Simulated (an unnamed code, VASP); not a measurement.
**One calculation of PtSe2, two programs**

```
CELL_PARAMETERS angstrom
2.71309 -3.69401 0.00000
2.71309 3.69401 0.00000
0.00000 0.00000 3.70943
ATOMIC_POSITIONS crystal
Pt 0.00000 0.00000 0.40602
Se 0.50000 0.00000 0.66498
Se 0.00000 0.50000 0.66498
```

Alike in both runs: functional PBE; k mesh 4 × 4 × 6; occupations gaussian, width 0.1 eV; no spin polarisation.

The unnamed code relaxed the structure, and its values are those at the end. VASP's run is a single point on that final structure, the one shown.

```csv
,VASP,unnamed code
version,VASP 6.6.1,unnamed code
potentials or method,"VASP PAW PBE potentials, release 64 (Pt, Se)","scalar-relativistic, plane waves, PAW"
plane-wave cutoff (eV),520,420
valence electrons in the cell,22,50
```

The unnamed code gave:

| Property | Result |
| --- | --- |
| gap on the k mesh at the Fermi level (eV) | none |
| pressure (GPa) | 0.0 |
| rms of the force components (eV/Å) | 0.001 |

Task: Which values does VASP return?

Result: gap on the k mesh at the Fermi level (eV): none; pressure (GPa): 0.0; rms of the force components (eV/Å): 0.011.

A gap of «none» marks a metal or a gap that the smearing closes. VASP's potentials hold 22 valence electrons a cell and the unnamed code's 50, so a difference there can come from the potentials and not from the codes.

Neither program's run includes spin-orbit coupling.

Time and hardware:

|  | unnamed code | VASP |
| --- | --- | --- |
| wall time | 37 s | not given |
| run on | 1 thread | 1 core |
| processor | Arm Neoverse V1 | Intel Xeon 6975P-C (Granite Rapids) |
| launch command | `dft run input.yaml --threads 1 --pin off --max-ram 2560MiB --backend cpu --events-out ev --progress --plain --runs-dir out` | `mpirun -np 1 vasp_std > vasp.out` |

Each time is that of a single run on a host shared with other jobs, which can slow it. The unnamed code's time covers its whole relaxation, of 5 steps. The unnamed code was a development build.
